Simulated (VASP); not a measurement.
HfO2:

```
Hf O
1.0
     5.08365    0.00000    0.00000
     0.00000    5.15090    0.00000
    -0.85290    0.00000    5.17887
Hf O
4 8
Direct
  0.27550 0.46030 0.70800
  0.72450 0.96030 0.79200
  0.72450 0.53970 0.29200
  0.27550 0.03970 0.20800
  0.07420 0.16840 0.84670
  0.92580 0.66840 0.65330
  0.92580 0.83160 0.15330
  0.07420 0.33160 0.34670
  0.44870 0.74190 0.98010
  0.55130 0.24190 0.51990
  0.55130 0.25810 0.01990
  0.44870 0.75810 0.48010
```

Base run:

```yaml
Program: VASP 6.6.1
Functional: PBEsol
Dispersion: D3(BJ)
Potentials_or_basis: VASP PAW PBE potentials, release 64 (Hf_pv, O)
Cutoff: 520 eV
k_mesh: 5 × 5 × 5
Occupations: fermi-dirac, width 0.05 eV
Spin: no spin polarisation
```

Its results: band gap on the k mesh 4.13 eV (least direct gap 4.19 eV); pressure -2.7 GPa; largest force 0.484 eV/Å.

After a change of settings the same cell gave: band gap on the k mesh 4.13 eV (least direct gap 4.19 eV); pressure 0.4 GPa; largest force 0.484 eV/Å. Which change was it?
A. functional from PBEsol to PBE; dispersion from D3(BJ) to D4
B. functional from PBEsol to RPBE; dispersion from D3(BJ) to D4
C. dispersion from D3(BJ) to none; further incar settings from ALGO = Normal; EDIFF = 1e-06; NBANDS = 56 to ALGO = Normal; EDIFF = 1e-07; NBANDS = 56

C.

Caveats: the PAW data sets were made with another functional, which shifts forces and pressure a little; spin-orbit coupling is left out, which moves the levels of the heavy elements.

Wall times with 12 atoms in the input: RPBE+D4 single point, 3.9 min; PBEsol+D3(BJ) single point, 4.6 min; PBEsol single point, 6.2 min; PBE+D4 single point, 6.5 min. They ran on one MPI rank of Intel Xeon Platinum 8259CL (Skylake/Cascade Lake) or Intel Xeon Platinum 8488C (Sapphire Rapids). Launch command: `mpirun -np 1 vasp_std > vasp.out`. This isn't a like-for-like benchmark. The hosts were shared, so the times are rough.
